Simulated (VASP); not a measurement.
Wanted: the native input for a VASP 6.6.1 run.

| Quantity | Value |
| --- | --- |
| Task | single point |
| Functional | PBE |
| Potentials or basis | VASP PAW PBE potentials, release 64 (B, Te) |
| Cutoff | 500 eV |
| k mesh | 18 × 18 × 10 |
| Occupations | gaussian, width 0.1 eV |
| Spin | no spin polarisation |
| Dipole correction | no |
| Further INCAR settings | ALGO = Normal; EDIFF = 1e-06; NBANDS = 13 |

The structure of B2Te lies in POSCAR:

```
B2Te
1.0
    3.4296746269      0.0000000000      0.0000000000
   -1.7148373135      2.9701853536      0.0000000000
    0.0000000000      0.0000000000      4.5289056425
B Te
2 1
Direct
    0.6666666667      0.3333333333      0.6800046318
    0.6666666667      0.3333333333      0.3199953682
    0.0000000000      0.0000000000      0.0000000000
```

The cell was generated, and may not be a known phase.

These files were run (other wordings do the same):

INCAR

```
PREC = Accurate
ENCUT = 500
EDIFF = 1E-6
ISMEAR = 0
SIGMA = 0.1
LREAL = False
LASPH = True
NELM = 120
ALGO = Normal
ISIF = 2
LWAVE = False
LCHARG = False
GGA = PE
NBANDS = 13
GGA_COMPAT = False
```

KPOINTS

```
regular mesh
0
Gamma
  18 18 10
```

Potentials or basis: VASP PAW PBE potentials, release 64 (B, Te).

Run with:

```sh
$ cat potpaw_PBE.64/B/POTCAR potpaw_PBE.64/Te/POTCAR > POTCAR
$ mpirun -np 1 vasp_std > vasp.out
```

Results of the run:

```yaml
Pressure: 0.0 GPa
Band_gap_on_the_k_mesh: zero (bands 6 and 7 overlap by 2.92 eV)
```

Caveat: spin-orbit coupling is left out, which moves the levels of the heavy elements.

It took 76 s on 1 thread of Intel(R) Xeon(R) Processor (Emerald Rapids) (shared host), peak memory 0.27 GiB.
